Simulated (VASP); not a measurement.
Set up this calculation in VASP 6.6.1, as the native input.

* Task: single point
* Functional: PBE
* Potentials or basis: VASP PAW PBE potentials, release 64 (Ti_sv, Ca_sv, S)
* Cutoff: 500 eV
* k mesh: 10 × 10 × 5
* Occupations: methfessel-paxton, width 0.05 eV
* Spin: no spin polarisation
* Dipole correction: no
* Further INCAR settings: ALGO = Normal; EDIFF = 1e-06; NBANDS = 25

The structure of CaTiS2 lies in POSCAR:

```
CaTiS2
1.0
    3.6451379062      0.0000000000      0.0000000000
   -1.8225689531      3.1567820271      0.0000000000
    0.0000000000      0.0000000000      6.5415020000
Ti Ca S
1 1 2
Direct
   -0.0068820000      0.0013060000      0.0014860000
   -0.0002990000      0.0008700000      0.5045340000
    0.6787160000      0.3383800000      0.2243790000
    0.3428630000      0.6695410000      0.7836090000
```

The input as run:

INCAR

```
SYSTEM = CaTiS2
ALGO = Normal ; EDIFF = 1E-6
ENCUT = 500 ; GGA = PE
GGA_COMPAT = .FALSE. ; ISIF = 2
ISMEAR = 1 ; LASPH = .TRUE.
LCHARG = .FALSE. ; LREAL = .FALSE.
LWAVE = .FALSE. ; NBANDS = 25
NELM = 120 ; PREC = Accurate
SIGMA = 0.05
```

KPOINTS

```
k-points
0
G
  10 10 5
  0 0 0
```

Potentials or basis: VASP PAW PBE potentials, release 64 (Ti_sv, Ca_sv, S).

Command:

```bash
$ cat potpaw_PBE.64/Ti_sv/POTCAR potpaw_PBE.64/Ca_sv/POTCAR potpaw_PBE.64/S/POTCAR > POTCAR
$ mpirun -np 1 vasp_std > vasp.out
```

It gave:

| Quantity | Value |
| --- | --- |
| Pressure | 0.4 GPa |
| Largest force | 0.430 eV/Å |
| Band gap on the k mesh | zero (bands 17 and 18 overlap by 0.42 eV) |

It took 12 min on 1 thread of Intel Xeon 8259CL, on a shared host, peak memory 0.54 GiB.
